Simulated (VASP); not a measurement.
A run of VASP 6.6.1 is set up as follows.

INCAR

```
PREC = Accurate
ENCUT = 500
EDIFF = 1E-6
ISMEAR = 0
SIGMA = 0.2
LREAL = F
LASPH = T
NELM = 120
ALGO = Normal
ISIF = 2
LWAVE = F
LCHARG = F
GGA = PE
NBANDS = 28
GGA_COMPAT = F
```

The input KPOINTS:

```
Automatic mesh
0
Gamma
  3 3 3
```

File POSCAR:

```
Si4Br3
1.0
    5.6764861840      0.0000000000      0.0000000000
    0.0000000000      5.6764861840      0.0000000000
    0.0000000000      0.0000000000      5.5635485397
Si Br
4 3
Direct
    0.2883401108      0.0000000000      0.5000000000
    0.7116598892      0.0000000000      0.5000000000
    0.0000000000      0.2883401108      0.5000000000
    0.0000000000      0.7116598892      0.5000000000
    0.0000000000      0.5000000000      0.0000000000
    0.5000000000      0.0000000000      0.0000000000
    0.5000000000      0.5000000000      0.0000000000
```

Potentials or basis: VASP PAW PBE potentials, release 64 (Si, Br).

The run is started by

```sh
$ cat potpaw_PBE.64/Si/POTCAR potpaw_PBE.64/Br/POTCAR > POTCAR
$ mpirun -np 1 vasp_std > vasp.out
```

Q: Estimate the band gap on the k mesh.

A: Zero (an odd number of electrons rules out a gap without spin polarisation).

Q: Predict the pressure.

A: 0.2 GPa.

Q: Estimate the largest force.

A: 0.034 eV/Å.

Forces in eV/Å, atoms in the order of the input:
```
Si  -0.034  0.000  0.000
Si   0.034  0.000  0.000
Si   0.000 -0.034  0.000
Si   0.000  0.034  0.000
Br   0.000  0.000  0.000
Br   0.000  0.000  0.000
Br   0.000  0.000  0.000
```

Caveat: the k points lie up to 0.38 Å⁻¹ apart, too coarse for converged energies and pressures of a metal; an odd number of electrons without spin polarisation forces a metal; a magnetic or distorted state may lie lower.

Timing: the PBE single point behind this (7 atoms in its input) took 40 s of wall time on one MPI rank of Intel Xeon 8481C. The host was shared with other jobs, which can slow a run.
